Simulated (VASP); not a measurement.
Wanted: the native input for a VASP 6.6.1 run.

| Item | Value |
| --- | --- |
| Task | single point |
| Functional | PBE |
| Dispersion | D3(BJ) |
| Potentials or basis | VASP PAW PBE potentials, release 64 (Te, Pt) |
| Cutoff | 400 eV |
| k mesh | 9 × 9 × 1 |
| Occupations | gaussian, width 0.02 eV |
| Spin | no spin polarisation |
| Dipole correction | yes |
| Further INCAR settings | ALGO = Normal; EDIFF = 1e-06; NBANDS = 18; NELMDL = -8 |

The structure of Te2Pt lies in POSCAR:

```
Te2Pt
1.0
    4.0270000000      0.0000000000      0.0000000000
   -2.0135000000      3.4874843010      0.0000000000
    0.0000000000      0.0000000000     31.4383923286
Te Pt
2 1
Direct
    0.6666666667      0.3333333333      0.4536553910
    0.3333333333      0.6666666667      0.5463446090
    0.0000000000      0.0000000000      0.5000000000
```

One way to write it, as run:

INCAR

```
SYSTEM = Te2Pt
PREC = Accurate
ENCUT = 400
EDIFF = 1E-6
ISMEAR = 0
SIGMA = 0.02
LREAL = .FALSE.
LASPH = .TRUE.
NELM = 120
ALGO = Normal
ISIF = 2
LWAVE = .FALSE.
LCHARG = .TRUE.
LDIPOL = .TRUE.
IDIPOL = 3
DIPOL = 0.5 0.5 0.500
GGA = PE
IVDW = 12
LELF = .TRUE.
LVHAR = .TRUE.
LVACPOTAV = .TRUE.
NBANDS = 18
GGA_COMPAT = .FALSE.
NELMDL = -8
```

KPOINTS

```
Automatic mesh
0
G
  9 9 1
  0 0 0
```

Potentials or basis: VASP PAW PBE potentials, release 64 (Te, Pt).

Launch:

```sh
$ cat potpaw_PBE.64/Te/POTCAR potpaw_PBE.64/Pt/POTCAR > POTCAR
$ mpirun -np 1 vasp_std > vasp.out
```

Results of the run:

```yaml
Largest_force: 0.775 eV/Å
Band_gap_on_the_k_mesh: 0.60 eV (least direct gap 1.13 eV)
Dispersion_energy_per_atom: -0.333 eV
Ionisation_potential_of_the_upper_face: 4.68 eV
```

Caveat: spin-orbit coupling is left out, which moves the levels of the heavy elements.

Wall time 120 s on 1 thread of Intel Xeon 8481C (shared host), peak memory 0.45 GiB.
